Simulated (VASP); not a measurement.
# MnS (Pm-3m) in VASP: notebook

Runs on MnS. Level: PBEsol. Tasks: single point.

Program: VASP 6.6.1. These are calculated values, not measurements. Logs are shortened: lines on timing, memory, paths and dates and some standing lists are left out, and cuts for length are marked.

## Step 1: The cell of the first run

It takes space group Pm-3m (No. 221, cubic). The conventional cell has a = 3.099 Å, b = 3.099 Å, c = 3.099 Å, α = 90.00°, β = 90.00°, γ = 90.00°. Mn (site symmetry m-3m) has 8 S at 2.68 Å and 6 Mn at 3.10 Å within 3.5 Å. Within 3.5 Å of S (site symmetry m-3m) lie 8 Mn at 2.68 Å and 6 S at 3.10 Å.

## Step 2: Single point, PBEsol, collinear spin, ferromagnetic start

File INCAR:

```
PREC = Accurate
ENCUT = 500
EDIFF = 1E-6
ISMEAR = 1
SIGMA = 0.15
LREAL = F
LASPH = T
NELM = 200
ALGO = Normal
ISIF = 2
LWAVE = F
LCHARG = F
ISPIN = 2
MAGMOM = 2.8 0
LORBIT = 11
LMAXMIX = 4
GGA = PS
NBANDS = 20
GGA_COMPAT = F
```

File KPOINTS:

```
regular mesh
0
Gamma
  7 7 7
```

File POSCAR:

```
MnS
1.0
    3.0990400000      0.0000000000      0.0000000000
    0.0000000000      3.0990400000      0.0000000000
    0.0000000000      0.0000000000      3.0990400000
Mn S
1 1
Direct
    0.5000000000      0.5000000000      0.5000000000
    0.0000000000      0.0000000000      0.0000000000
```

Potentials or basis: VASP PAW PBE potentials, release 64 (Mn_pv, S).

The run is started by

```console
$ cat potpaw_PBE.64/Mn_pv/POTCAR potpaw_PBE.64/S/POTCAR > POTCAR
$ mpirun -np 1 vasp_std > vasp.out
```

OUTCAR:

```text
PREC = Accurate
   ENCUT = 500
   EDIFF = 1E-6
   ISMEAR = 1
   LREAL = F
   LASPH = T
   NELM = 200
   ISIF = 2
   ISPIN = 2
   LORBIT = 11
   GGA = PS

 ion  position               nearest neighbor table
   1  0.500  0.500  0.500-   2 2.68   2 2.68   2 2.68   2 2.68   2 2.68   2 2.68   2 2.68   2 2.68

   2  0.000  0.000  0.000-   1 2.68   1 2.68   1 2.68   1 2.68   1 2.68   1 2.68   1 2.68   1 2.68

  LATTYP: Found a simple cubic cell.
 ALAT       =     3.0990400000

  Lattice vectors:

 A1 = (   3.0990400000,   0.0000000000,   0.0000000000)
 A2 = (   0.0000000000,   3.0990400000,   0.0000000000)
 A3 = (   0.0000000000,   0.0000000000,   3.0990400000)

Analysis of symmetry for initial positions (statically):
=====================================================================
 Subroutine PRICEL returns:
 Original cell was already a primitive cell.

 Routine SETGRP: Setting up the symmetry group for a
 simple cubic supercell.

 Subroutine GETGRP returns: Found 48 space group operations
 (whereof 48 operations were pure point group operations)
 out of a pool of 48 trial point group operations.

The static configuration has the point symmetry O_h .

Analysis of symmetry for dynamics (positions and initial velocities):
=====================================================================
 Subroutine PRICEL returns:
 Original cell was already a primitive cell.

 Routine SETGRP: Setting up the symmetry group for a
 simple cubic supercell.

 Subroutine GETGRP returns: Found 48 space group operations
 (whereof 48 operations were pure point group operations)
 out of a pool of 48 trial point group operations.

The dynamic configuration has the point symmetry O_h .

Analysis of structural, dynamic, and magnetic symmetry:
=====================================================================
 Subroutine PRICEL returns:
 Original cell was already a primitive cell.

 Routine SETGRP: Setting up the symmetry group for a
 simple cubic supercell.

 Subroutine GETGRP returns: Found 48 space group operations
 (whereof 48 operations were pure point group operations)
 out of a pool of 48 trial point group operations.

The overall configuration has the point symmetry O_h .

 Subroutine INISYM returns: Found 48 space group operations
 (whereof 48 operations are pure point group operations),
 and found     1 'primitive' translations

----------------------------------------------------------------------------------------

                                     Primitive cell

  volume of cell :      29.7633

  direct lattice vectors                    reciprocal lattice vectors
     3.099040000  0.000000000  0.000000000     0.322680572  0.000000000  0.000000000
     0.000000000  3.099040000  0.000000000     0.000000000  0.322680572  0.000000000
     0.000000000  0.000000000  3.099040000     0.000000000  0.000000000  0.322680572

  length of vectors
     3.099040000  3.099040000  3.099040000     0.322680572  0.322680572  0.322680572

  position of ions in fractional coordinates (direct lattice)
     0.500000000  0.500000000  0.500000000
     0.000000000  0.000000000  0.000000000

  ion indices of the primitive-cell ions
   primitive index   ion index
                 1           1
                 2           2

----------------------------------------------------------------------------------------

 KPOINTS: regular mesh

Automatic generation of k-mesh.
 Grid dimensions read from file:
 generate k-points for:    7    7    7

 Generating k-lattice:

  Cartesian coordinates                     Fractional coordinates (reciprocal lattice)
     0.046097225  0.000000000  0.000000000     0.142857143  0.000000000  0.000000000
     0.000000000  0.046097225  0.000000000     0.000000000  0.142857143  0.000000000
     0.000000000  0.000000000  0.046097225     0.000000000  0.000000000  0.142857143

  Length of vectors
     0.046097225  0.046097225  0.046097225

  Shift w.r.t. Gamma in fractional coordinates (k-lattice)
     0.000000000  0.000000000  0.000000000

 Subroutine IBZKPT returns following result:
 ===========================================

 Found     20 irreducible k-points:

 Following reciprocal coordinates:
            Coordinates               Weight
  0.000000  0.000000  0.000000      1.000000
  0.142857  0.000000  0.000000      6.000000
  0.285714  0.000000  0.000000      6.000000
  0.428571  0.000000  0.000000      6.000000
  0.142857  0.142857  0.000000     12.000000
  0.285714  0.142857  0.000000     24.000000
[... 12 lines left out ...]
  0.428571  0.428571  0.285714     24.000000
  0.428571  0.428571  0.428571      8.000000
   k-points           NKPTS =     20   k-points in BZ     NKDIM =     20   number of bands    NBANDS=     20
   number of dos      NEDOS =    301   number of ions     NIONS =      2
   total plane-waves  NPLWV =  13824
   dimension x,y,z NGX =    24 NGY =   24 NGZ =   24
   dimension x,y,z NGXF=    48 NGYF=   48 NGZF=   48
   ions per type =               1   1
   NGX,Y,Z   is equivalent  to a cutoff of  12.87, 12.87, 12.87 a.u.
   NGXF,Y,Z  is equivalent  to a cutoff of  25.75, 25.75, 25.75 a.u.
 SYSTEM =  unknown system
   PREC   = accura    normal or accurate (medium, high low for compatibility)
   ISTART =      0    job   : 0-new  1-cont  2-samecut
   ICHARG =      2    charge: 1-file 2-atom 10-const
   ISPIN  =      2    spin polarized calculation?
   LNONCOLLINEAR =      F non collinear calculations
   LSORBIT =      F    spin-orbit coupling
   LASPH  =      T    aspherical Exc in radial PAW
   ENCUT  =  500.0 eV  36.75 Ry    6.06 a.u.   5.65  5.65  5.65*2*pi/ulx,y,z
   NELM   =    200;   NELMIN=  2; NELMDL= -5     # of ELM steps
   EDIFF  = 0.1E-05   stopping-criterion for ELM
   LREAL  =      F    real-space projection
[... 7 lines left out ...]
   TEBEG  =    0.0;   TEEND  =   0.0 temperature during run
   PSTRESS=    0.0 pullay stress
   NELECT =      19.0000    total number of electrons
   NUPDOWN=      -1.0000    fix difference up-down
   EMIN   =  10.00;   EMAX   =-10.00  energy-range for DOS
   EFERMI =   0.00;   METHOD = LEGACY
   ISMEAR =     1;   SIGMA  =   0.15  broadening in eV -4-tet -1-fermi 0-gaus
   EFERMI_NEDOS =   21; number of points for ismear=-14 and -15
   IALGO  =     38    algorithm
   IMIX   =      4    mixing-type and parameters
     AMIX     =   0.40;   BMIX     =  1.00
     AMIX_MAG =   1.60;   BMIX_MAG =  1.00
  volume/ion in A,a.u.               =      14.88       100.43
  Fermi-wavevector in a.u.,A,eV,Ry     =   1.409610  2.663776 27.034766  1.986999
  Thomas-Fermi vector in A             =   2.531648
   LORBIT       =     11    0 simple, 1 ext, 2 COOP (PROOUT), +10 PAW based schemes
   GGA     = PS    functional components
   LHFCALC =     F    Hartree Fock is set to
   AEXX    =    0.0000 exact exchange contribution
   IVDW    =     0    specifies the selected vdW correction
   LEPSILON=     F    determine dielectric tensor
   LRPA    =     F    only Hartree local field effects (RPA)
 spin polarized calculation
 Methfessel and Paxton  Order N= 1 SIGMA  =   0.15
  energy-cutoff  :      500.00
  volume of cell :       29.76
 maximum number of plane-waves:       772
 NGX is ok and might be reduce to    24

 number of electron      18.9999973 magnetization       3.3161945

 Free energy of the ion-electron system (eV)
  ---------------------------------------------------
  ext. energy  EPLUGINS =         0.00000000
  ---------------------------------------------------
  free energy    TOTEN  =       -14.16711562 eV

  energy without entropy =      -14.16676358  energy(sigma->0) =      -14.16699827

 E-fermi :   8.2930     XC(G=0): -11.8293

 val. band max:        8.2908109888   @ k =   0.4286   0.4286   0.2857
 cond. band min:       8.3172135594   @ k =   0.2857   0.2857   0.1429
 fundamental gap:      0.0264025706
 Fermi energy:         8.2929820528

 spin component 1

 k-point     1 :       0.0000    0.0000    0.0000
  band No.  band energies     occupation
      1     -41.3010      1.00000
      2     -41.3010      1.00000
      3     -41.3010      1.00000
      4      -7.1875      1.00000
      5       4.9219      1.00000
      6       4.9219      1.00000
[... 12 lines left out ...]
     19      23.8961      0.00000
     20      23.8961      0.00000

 k-point     2 :       0.1429    0.0000    0.0000
  band No.  band energies     occupation
      1     -41.3082      1.00000
      2     -41.3004      1.00000
      3     -41.3004      1.00000
      4      -6.9653      1.00000
      5       4.0263      1.00000
      6       4.9972      1.00000
[... 12 lines left out ...]
     19      23.8459      0.00000
     20      25.9308      0.00000

 k-point     3 :       0.2857    0.0000    0.0000
  band No.  band energies     occupation
      1     -41.3243      1.00000
      2     -41.2990      1.00000
      3     -41.2990      1.00000
      4      -6.3751      1.00000
      5       1.9333      1.00000
      6       5.1047      1.00000
[... 12 lines left out ...]
     19      23.7307      0.00000
     20      23.7477      0.00000

 k-point     4 :       0.4286    0.0000    0.0000
  band No.  band energies     occupation
      1     -41.3373      1.00000
      2     -41.2979      1.00000
      3     -41.2979      1.00000
      4      -5.7482      1.00000
      5       0.3949      1.00000
      6       4.8106      1.00000
[... 334 lines left out ...]
     19      24.9540      0.00000
     20      28.1129      0.00000

 k-point    19 :       0.4286    0.4286    0.2857
  band No.  band energies     occupation
      1     -41.3310      1.00000
      2     -41.3309      1.00000
      3     -41.3173      1.00000
      4      -4.0899      1.00000
      5       2.2142      1.00000
      6       2.2175      1.00000
[... 12 lines left out ...]
     19      25.9213      0.00000
     20      28.0665      0.00000

 k-point    20 :       0.4286    0.4286    0.4286
  band No.  band energies     occupation
      1     -41.3298      1.00000
      2     -41.3296      1.00000
      3     -41.3296      1.00000
      4      -3.5579      1.00000
      5       2.1399      1.00000
      6       2.1399      1.00000
[... 12 lines left out ...]
     19      27.6272      0.00000
     20      30.3717      0.00000
 Fermi energy:         8.2929820528

 spin component 2

 k-point     1 :       0.0000    0.0000    0.0000
  band No.  band energies     occupation
      1     -37.7946      1.00000
      2     -37.7946      1.00000
      3     -37.7946      1.00000
      4      -7.1984      1.00000
      5       6.4934      1.00000
      6       6.4934      1.00000
[... 12 lines left out ...]
     19      24.5888      0.00000
     20      24.5888      0.00000

 k-point     2 :       0.1429    0.0000    0.0000
  band No.  band energies     occupation
      1     -37.8034      1.00000
      2     -37.7939      1.00000
      3     -37.7939      1.00000
      4      -6.9837      1.00000
      5       4.5715      1.00000
      6       6.4141      1.00000
[... 12 lines left out ...]
     19      23.9780      0.00000
     20      26.5058      0.00000

 k-point     3 :       0.2857    0.0000    0.0000
  band No.  band energies     occupation
      1     -37.8229      1.00000
      2     -37.7922      1.00000
      3     -37.7922      1.00000
      4      -6.4187      1.00000
      5       2.2459      1.00000
      6       6.2496      1.00000
[... 12 lines left out ...]
     19      23.7760      0.00000
     20      24.5824      0.00000

 k-point     4 :       0.4286    0.0000    0.0000
  band No.  band energies     occupation
      1     -37.8386      1.00000
      2     -37.7909      1.00000
      3     -37.7909      1.00000
      4      -5.8302      1.00000
      5       0.6998      1.00000
      6       6.1281      1.00000
[... 337 lines left out ...]
 k-point    19 :       0.4286    0.4286    0.2857
  band No.  band energies     occupation
      1     -37.8305      1.00000
      2     -37.8304      1.00000
      3     -37.8140      1.00000
      4      -4.1931      1.00000
      5       2.6156      1.00000
      6       2.6180      1.00000
[... 12 lines left out ...]
     19      26.3459      0.00000
     20      28.2574      0.00000

 k-point    20 :       0.4286    0.4286    0.4286
  band No.  band energies     occupation
      1     -37.8289      1.00000
      2     -37.8287      1.00000
      3     -37.8287      1.00000
      4      -3.6967      1.00000
      5       2.7152      1.00000
      6       2.7152      1.00000
[... 12 lines left out ...]
     19      28.0211      0.00000
     20      30.5858      0.00000

------------------------ aborting loop because EDIFF is reached ----------------------------------------

  FORCE on cell =-STRESS in cart. coord.  units (eV):
  Direction    XX          YY          ZZ          XY          YZ          ZX
  --------------------------------------------------------------------------------------
  -------------------------------------------------------------------------------------
  Total       -2.4226734     -2.4226734     -2.4226734      0.0000000      0.0000000      0.0000000
  in kB     -130.4139073   -130.4139073   -130.4139073      0.0000000      0.0000000      0.0000000
  external PRESSURE =    -130.4139073 kB  Pullay stress =       0.0000000 kB

 VOLUME and BASIS-vectors are now :
 -----------------------------------------------------------------------------
  energy-cutoff  :      500.00
  volume of cell :       29.76
      direct lattice vectors                 reciprocal lattice vectors
     3.099040000  0.000000000  0.000000000     0.322680572  0.000000000  0.000000000
     0.000000000  3.099040000  0.000000000     0.000000000  0.322680572  0.000000000
     0.000000000  0.000000000  3.099040000     0.000000000  0.000000000  0.322680572

 POSITION                                       TOTAL-FORCE (eV/Angst)
 -----------------------------------------------------------------------------------
      1.54952      1.54952      1.54952         0.000000      0.000000      0.000000
      0.00000      0.00000      0.00000         0.000000      0.000000      0.000000
 -----------------------------------------------------------------------------------
    total drift:                                0.000000      0.000000     -0.000000

  FREE ENERGIE OF THE ION-ELECTRON SYSTEM (eV)
  ---------------------------------------------------
  free  energy   TOTEN  =       -14.1671156235 eV

  energy  without entropy=      -14.1667635758  energy(sigma->0) =      -14.16699827

 total charge

# of ion       s       p       d       tot
------------------------------------------
    1        0.213   6.167   5.049  11.429
    2        1.368   2.236   0.000   3.604
--------------------------------------------------
tot          1.580   8.403   5.049  15.033

 magnetization (x)

# of ion       s       p       d       tot
------------------------------------------
    1        0.015   0.027   3.279   3.321
    2        0.025  -0.139   0.000  -0.114
--------------------------------------------------
tot          0.040  -0.113   3.279   3.207
```

Wall time 19 s (1 thread of Intel Xeon 8481C, shared host); peak memory 0.15 GiB.

What came out:

- Free energy: -14.1671 eV
- Pressure: -13.0 GPa
- Net moment: 3.32 μB per cell
- Site moments: Mn +3.32; S -0.11 μB
- Valence electrons inside the program's atomic spheres: Mn 11.43; S 3.60

Caveat: the cell stands under tension; the PAW data sets were made with another functional, which shifts forces and pressure a little; a cell with one magnetic atom can't hold antiferromagnetic order, which such compounds often take; semilocal functionals often make such compounds metallic where correlation or magnetic order opens a gap, which also shifts bond lengths.

## Step 3: Single point, PBEsol, collinear spin, ferromagnetic start

This run uses another cell than the first one, of 14.51 Å³/atom.

File INCAR:

```
SYSTEM = MnS
  ALGO = Normal
  EDIFF = 1E-6
  ENCUT = 500
  GGA = PS
  GGA_COMPAT = .FALSE.
  ISIF = 2
  ISMEAR = 1
  ISPIN = 2
  LASPH = .TRUE.
  LCHARG = .FALSE.
  LMAXMIX = 4
  LORBIT = 11
  LREAL = .FALSE.
  LWAVE = .FALSE.
  MAGMOM = 2.8 0
  NBANDS = 20
  NELM = 200
  PREC = Accurate
  SIGMA = 0.15
```

File KPOINTS:

```
k-points
0
G
  7 7 7
  0 0 0
```

File POSCAR:

```
MnS
1.0
    3.0729964158      0.0000000000      0.0000000000
    0.0000000000      3.0729964158      0.0000000000
    0.0000000000      0.0000000000      3.0729964158
Mn S
1 1
Direct
    0.5000000000      0.5000000000      0.5000000000
    0.0000000000      0.0000000000      0.0000000000
```

Potentials or basis: VASP PAW PBE potentials, release 64 (Mn_pv, S).

The run is started by

```console
$ cat potpaw_PBE.64/Mn_pv/POTCAR potpaw_PBE.64/S/POTCAR > POTCAR
$ mpirun -np 1 vasp_std > vasp.out
```

Run time: 20 s. Hardware: 1 thread of Intel Xeon (Emerald Rapids), shared host; peak memory 0.15 GiB.

The run converged. Its results:

| Quantity | Value |
| --- | --- |
| Free energy | -14.2257 eV |
| Pressure | -12.3 GPa |
| Net moment | 3.21 μB per cell |
| Site moments | Mn +3.23; S -0.12 μB |
| Valence electrons inside the program's atomic spheres | Mn 11.46; S 3.61 |

Levels at points of the mesh, in eV from the Fermi level:
Spin up:
```
           k point  band 8  band 9  band 10  band 11  band 12  band 13  band 14  band 15
(0.00, 0.00, 0.00)   -1.88   -1.88    -1.80    -1.80    -1.80     2.15     6.97     6.97
```
Spin down:
```
           k point  band 4  band 5  band 6  band 7  band 8  band 9  band 10  band 11  band 12  band 13
(0.00, 0.00, 0.00)  -15.70   -1.84   -1.84   -1.84   -1.28   -1.28     1.33     1.33     1.33     2.88
```

Caveat: the cell stands under tension; the PAW data sets were made with another functional, which shifts forces and pressure a little; a cell with one magnetic atom can't hold antiferromagnetic order, which such compounds often take; semilocal functionals often make such compounds metallic where correlation or magnetic order opens a gap, which also shifts bond lengths. With open d or f shells a metallic result of PBEsol can be an artefact of self-interaction; +U or a hybrid may open a gap.

(Part 1 of 2 ends here.)
